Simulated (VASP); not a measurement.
Write the native input for VASP 6.6.1 that does the following.

| Quantity | Value |
| --- | --- |
| Task | single point |
| Functional | PBE |
| Potentials or basis | VASP PAW PBE potentials, release 64 (Cd, S) |
| Cutoff | 520 eV |
| k mesh | 6 × 6 × 6 |
| Occupations | gaussian, width 0.1 eV |
| Spin | no spin polarisation |
| Dipole correction | no |
| Further INCAR settings | ALGO = Normal; EDIFF = 1e-07; NBANDS = 43 |

The structure of Cd3S5 lies in POSCAR:

```
Cd3S5
1.0
    7.0790376727      0.0000000000      0.0000000000
   -3.5395188363      6.1306264589      0.0000000000
    0.0000000000      0.0000000000      5.0188069737
Cd S
3 5
Direct
    0.6522718019      0.0000000000      0.5000000000
    0.0000000000      0.6522718019      0.5000000000
    0.3477281981      0.3477281981      0.5000000000
    0.3333333333      0.6666666667      0.2077816322
    0.3333333333      0.6666666667      0.7922183678
    0.6666666667      0.3333333333      0.7922183678
    0.6666666667      0.3333333333      0.2077816322
    0.0000000000      0.0000000000      0.5000000000
```

The cell was generated, and may not be a known phase.

One way to write it, as run:

INCAR

```
SYSTEM = Cd3S5
PREC = Accurate
ENCUT = 520
EDIFF = 1E-7
ISMEAR = 0
SIGMA = 0.1
LREAL = .False.
LASPH = .True.
NELM = 60
ALGO = Normal
ISIF = 2
LWAVE = .False.
LCHARG = .False.
GGA = PE
NBANDS = 43
```

KPOINTS

```
regular mesh
0
Gamma
  6 6 6
  0 0 0
```

Potentials or basis: VASP PAW PBE potentials, release 64 (Cd, S).

Command:

```sh
$ cat potpaw_PBE.64/Cd/POTCAR potpaw_PBE.64/S/POTCAR > POTCAR
$ mpirun -np 1 vasp_std > vasp.out
```

It gave:

```yaml
Pressure: 0.1 GPa
Largest_force: 0.137 eV/Å
Band_gap_on_the_k_mesh: zero (bands 33 and 34 overlap by 0.51 eV)
```

Caveat: semilocal functionals underestimate gaps, and a narrow one can read as zero.

Wall time 6.1 min on 1 thread of Intel(R) Xeon(R) 6975P-C (Granite Rapids) (shared host), peak memory 0.44 GiB.
